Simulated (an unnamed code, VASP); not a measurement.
# KTaO3 in VASP and in the unnamed code

```xyz
5
Lattice="3.9901 0.0000 0.0000 0.0000 3.9901 0.0000 0.0000 0.0000 4.1497" Properties=species:S:1:pos:R:3 pbc="T T T"
K     0.0000    0.0000    0.0000
Ta    1.9951    1.9951    2.0749
O     1.9951    1.9951    0.0000
O     1.9951    0.0000    2.0749
O     0.0000    1.9951    2.0749
```

Change from the starting cell: uniaxial_z strain +4.0%.

Alike in both runs: task single point; functional r2SCAN; k mesh 6 × 6 × 6; no spin polarisation.

|  | VASP | unnamed code |
| --- | --- | --- |
| version | VASP 6.6.1 | unnamed code |
| potentials or method | VASP PAW PBE potentials, release 64 (K_sv, Ta_sv_GW, O) | plane waves, PAW |
| plane-wave cutoff (eV) | 770 | 500 |
| occupations | gaussian, width 0.01 eV | fixed |
| valence electrons in the cell | 40 | 40 |

```csv
,VASP,unnamed code,unnamed code less VASP
gap on the k mesh at the Fermi level (eV),2.46,2.47,+0.011
pressure (GPa),-6.9,-7.0,-0.06
"traceless stress, the component that is largest in VASP (GPa)",-8.08,-7.99,+0.089
```

VASP's potentials were made for PBE, not for r2SCAN.

Spin-orbit coupling is off throughout.

Time and hardware:

|  | VASP | unnamed code |
| --- | --- | --- |
| wall time | not given | 3.7 s |
| run on | 1 core | 2 threads |
| processor | Intel Xeon Platinum 8488C (Sapphire Rapids) | AMD EPYC 7R13 (Zen 3) |
| launch command | `mpirun -np 1 vasp_std > vasp.out` | `dft run input.yaml --threads 2 --pin off --max-ram 28569MiB --backend cpu --events-out ev --progress --plain --runs-dir out` |

Each time is that of a single run on a host shared with other jobs, which can slow it. A time includes anything else that the run computed. The unnamed code was a development build.
